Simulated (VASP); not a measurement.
Write the native input for VASP 6.6.1 that does the following.

```
Task                   : single point
Functional             : PBE
Dispersion             : D3(BJ)
Potentials or basis    : VASP PAW PBE potentials, release 64 (C, O)
Cutoff                 : 520 eV
k mesh                 : 4 × 4 × 1
Occupations            : gaussian, width 0.1 eV
Spin                   : no spin polarisation
Dipole correction      : yes
Further INCAR settings : ALGO = Normal; EDIFF = 1e-07; NBANDS = 12
```

The structure of CO lies in POSCAR:

```
CO
1.0
    5.7606628207      0.0000000000      0.0000000000
   -2.8803314104      4.9888803454      0.0000000000
    0.0000000000      0.0000000000     22.9700614970
C O
1 1
Direct
    0.5215019405     -0.0013692434      0.6465054012
    0.5492543508     -0.0034790868      0.6958140456
```

One way to write it, as run:

INCAR

```
PREC = Accurate ; ENCUT = 520
EDIFF = 1E-7 ; ISMEAR = 0
SIGMA = 0.1 ; LREAL = F
LASPH = T ; NELM = 100
ALGO = Normal ; ISIF = 2
LWAVE = F ; LCHARG = F
LDIPOL = T ; IDIPOL = 3
DIPOL = 0.5 0.5 0.671 ; GGA = PE
IVDW = 12 ; NBANDS = 12
```

KPOINTS

```
Automatic mesh
0
Gamma
  4 4 1
```

Potentials or basis: VASP PAW PBE potentials, release 64 (C, O).

Launch:

```bash
$ cat potpaw_PBE.64/C/POTCAR potpaw_PBE.64/O/POTCAR > POTCAR
$ mpirun -np 1 vasp_std > vasp.out
```

Results of the run:

```json
{
  "Largest force": "0.158 eV/Å",
  "Gap between the frontier levels": "6.77 eV",
  "Dispersion energy per atom": "-0.008 eV"
}
```

Wall time 2.5 min on 1 thread of Intel(R) Xeon(R) Platinum 8559C (Emerald Rapids) (shared host), peak memory 0.79 GiB.
